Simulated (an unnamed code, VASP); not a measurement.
One calculation of W3C2, two programs

```
W C
1.0
     3.58151    0.00000    0.00000
    -1.79076    3.10168    0.00000
     0.00000    0.00000    7.79012
W C
3 2
Direct
  0.00000 0.00000 0.85701
  0.00000 0.00000 0.14299
  0.00000 0.00000 0.50000
  0.33333 0.66667 0.50000
  0.66667 0.33333 0.50000
```

Alike in both runs: functional PBE; k mesh 6 × 6 × 4; occupations gaussian, width 0.1 eV; no spin polarisation.

The unnamed code relaxed the structure, and its values are those at the end. VASP's run is a single point on that final structure, the one shown.

```csv
,VASP,unnamed code
version,VASP 6.6.1,unnamed code
potentials or method,"VASP PAW PBE potentials, release 64 (W_sv, C)","scalar-relativistic, plane waves, PAW"
plane-wave cutoff (eV),520,420
valence electrons in the cell,50,50
```

```tsv
	VASP	unnamed code	unnamed code less VASP
gap on the k mesh at the Fermi level (eV)	none	none	-
pressure (GPa)	1.0	0.1	-0.91
rms of the force components (eV/Å)	0.134	0.011	-0.1225
```

A gap of «none» marks a metal or a gap that the smearing closes. One of these differences is far larger than is usual between the two programs; its cause wasn't traced.

Spin-orbit coupling is off throughout.

Time and hardware:

|  | unnamed code | VASP |
| --- | --- | --- |
| wall time | 18 s | not given |
| run on | 1 thread | 1 core |
| processor | AMD EPYC 9R45 (Zen 5) | Intel Xeon 6975P-C (Granite Rapids) |
| launch command | `dft run input.yaml --threads 1 --pin off --max-ram 2560MiB --backend cpu --events-out ev --progress --plain --runs-dir out` | `mpirun -np 1 vasp_std > vasp.out` |

Each run was timed once on a shared host, so it is rough. The unnamed code's time covers its whole relaxation, of 16 steps. The unnamed code was a development build. These times show the scale of the cost.
